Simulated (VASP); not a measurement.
Set up this calculation in VASP 6.6.1, as the native input.

* Task: single point
* Functional: PBE
* Potentials or basis: VASP PAW PBE potentials, release 64 (Sn_d, Ir)
* Cutoff: 500 eV
* k mesh: 5 × 5 × 4
* Occupations: fermi-dirac, width 0.0347 eV
* Spin: no spin polarisation
* Dipole correction: no
* Further INCAR settings: ALGO = Normal; EDIFF = 1e-06; NBANDS = 50

The structure of Sn4Ir3 lies in POSCAR:

```
Sn4Ir3
1.0
    0.0000000000      4.2209430000      0.0000000000
    6.3490890000     -2.1104720000      0.0000000000
    1.4043260000      0.0000000000     -5.2410080000
Sn Ir
4 3
Direct
    0.1718000000      0.3436000000      0.1877000000
    0.8282000000      0.6564000000      0.8123000000
    0.4286000000      0.8572000000      0.3136000000
    0.5714000000      0.1428000000      0.6864000000
    0.0000000000      0.0000000000      0.0000000000
    0.2147000000      0.4294000000      0.6631000000
    0.7853000000      0.5706000000      0.3369000000
```

The input as run:

INCAR

```
  PREC = Accurate
  ENCUT = 500
  EDIFF = 1E-6
  ISMEAR = -1
  SIGMA = 0.0347
  LREAL = False
  LASPH = True
  NELM = 120
  ALGO = Normal
  ISIF = 2
  LWAVE = False
  LCHARG = True
  GGA = PE
  LELF = True
  LVHAR = True
  NBANDS = 50
  GGA_COMPAT = False
```

KPOINTS

```
Automatic mesh
0
Gamma
  5 5 4
```

Potentials or basis: VASP PAW PBE potentials, release 64 (Sn_d, Ir).

Run with:

```bash
$ cat potpaw_PBE.64/Sn_d/POTCAR potpaw_PBE.64/Ir/POTCAR > POTCAR
$ mpirun -np 1 vasp_std > vasp.out
```

Results of the run:

| Quantity | Value |
| --- | --- |
| Pressure | 4.3 GPa |
| Largest force | 0.964 eV/Å |
| Band gap on the k mesh | zero (an odd number of electrons rules out a gap without spin polarisation) |

Caveat: the cell stands under pressure; spin-orbit coupling is left out, which moves the levels of the heavy elements.

Run time: 3.4 min on 1 thread of Oxide Virtual Turin-like Processor, with other jobs on the host, peak memory 0.3 GiB.
